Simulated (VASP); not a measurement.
Pd:

```
Pd
1.0
     4.36466    0.00000    0.00000
    -2.18233    3.77991    0.00000
     0.00000    0.00000    2.67554
Pd
3
Direct
  0.00000 0.00000 0.00000
  0.33333 0.66667 0.50000
  0.66667 0.33333 0.50000
```

This isn't the form of Pd at room conditions, which is fcc.

| Property | Result |
| --- | --- |
| Program | VASP 6.6.1 |
| Task | relaxation of cell and atoms |
| Functional | BLYP |
| Potentials or basis | VASP PAW PBE potentials, release 64 (Pd) |
| Cutoff | 600 eV |
| k mesh | 8 × 8 × 12 |
| Occupations | fermi-dirac, width 0.1 eV |
| Spin | no spin polarisation |

At the start: pressure 24.0 GPa; volume 14.71 Å³/atom.

How do energy, volume and symmetry change on relaxing?

Over 10 steps the energy falls by 140.7 meV/atom and the volume is 16.76 Å³/atom (+13.9 %); space group P6/mmm (No. 191, to 0.1 Å) before and after.

The path:
```
step  energy change (eV)  largest force (eV/Å)  pressure (GPa)  volume (Å³)
   1              0.0000                0.0000           23.98        44.14
   2              0.0493                0.0000          -13.14        59.73
   3             -0.4176                0.0000           -0.82        50.64
   4             -0.4181                0.0000           -0.39        50.45
   5             -0.4181                0.0000           -0.06        50.32
   6             -0.4219                0.0000            0.16        50.21
   7             -0.4220                0.0000            0.25        50.19
   8             -0.4220                0.0000            0.24        50.19
   9             -0.4221                0.0000           -0.16        50.35
  10             -0.4221                0.0000           -0.01        50.29
```

Final structure:
```
Pd
1.0
     4.60723    0.00000    0.00000
    -2.30361    3.98998    0.00000
     0.00000    0.00000    2.73550
Pd
3
Direct
  0.00000 0.00000 0.00000
  0.33333 0.66667 0.50000
  0.66667 0.33333 0.50000
```

Caveat: the PAW data sets were made with another functional, which shifts forces and pressure a little.

The BLYP cell relaxation behind this (3 atoms in its input) took 11 min on one MPI rank of Intel Xeon 8259CL. Launch command: `mpirun -np 1 vasp_std > vasp.out`. The host was shared with other jobs, which can slow a run.
